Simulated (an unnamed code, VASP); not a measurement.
## One calculation of Ge3B2C3, two programs

```xyz
8
Lattice="-0.0002 -4.8970 0.0004 -4.2659 2.4483 -0.0012 2.5811 0.0006 -5.3389" Properties=species:S:1:pos:R:3 pbc="T T T"
Ge   -1.4093   -0.2341   -0.2137
Ge   -2.9753   -1.1442   -2.6706
Ge   -0.2767   -2.6822   -5.1260
B    -1.5549    1.3011   -2.6725
B    -0.1297   -1.1473   -2.6672
C    -2.9752    1.8906   -2.6705
C    -1.3548   -0.2195   -2.3492
C    -0.3300   -2.6679   -2.9904
```

Change from the starting cell: cell x1, atoms moved at random (sigma 0.1 Å) and cell strained at random (1.5 %), then relaxed without symmetry.

Alike in both runs: functional PBE; k mesh 6 × 6 × 4; occupations gaussian, width 0.2 eV; no spin polarisation.

The unnamed code relaxed the structure, and its values are those at the end. VASP's run is a single point on that final structure, the one shown.

|  | VASP | unnamed code |
| --- | --- | --- |
| version | VASP 6.6.1 | unnamed code |
| potentials or method | VASP PAW PBE potentials, release 64 (Ge_d, B, C) | scalar-relativistic, plane waves, PAW |
| plane-wave cutoff (eV) | 520 | 420 |
| valence electrons in the cell | 60 | 60 |

|  | VASP | unnamed code | unnamed code less VASP |
| --- | --- | --- | --- |
| gap on the k mesh at the Fermi level (eV) | none | none | - |
| pressure (GPa) | 0.1 | 0.1 | +0.03 |
| rms of the force components (eV/Å) | 0.015 | 0.005 | -0.0102 |

A gap of «none» marks a metal or a gap that the smearing closes. With one functional, cell and mesh, what is left measures potentials, basis and numerics.

Time and hardware:

|  | unnamed code | VASP |
| --- | --- | --- |
| wall time | 244 s | not given |
| run on | 1 thread | 1 core |
| processor | Intel Xeon Platinum 8488C (Sapphire Rapids) | AMD EPYC 9R45 (Zen 5) |
| launch command | `dft run input.yaml --threads 1 --pin off --max-ram 2560MiB --backend cpu --events-out ev --progress --plain --runs-dir out` | `mpirun -np 1 vasp_std > vasp.out` |

Each run was timed once on a host shared with other jobs, which can slow it. The unnamed code's time covers its whole relaxation, of 8 steps. The unnamed code was a development build. These times show the scale of the cost.
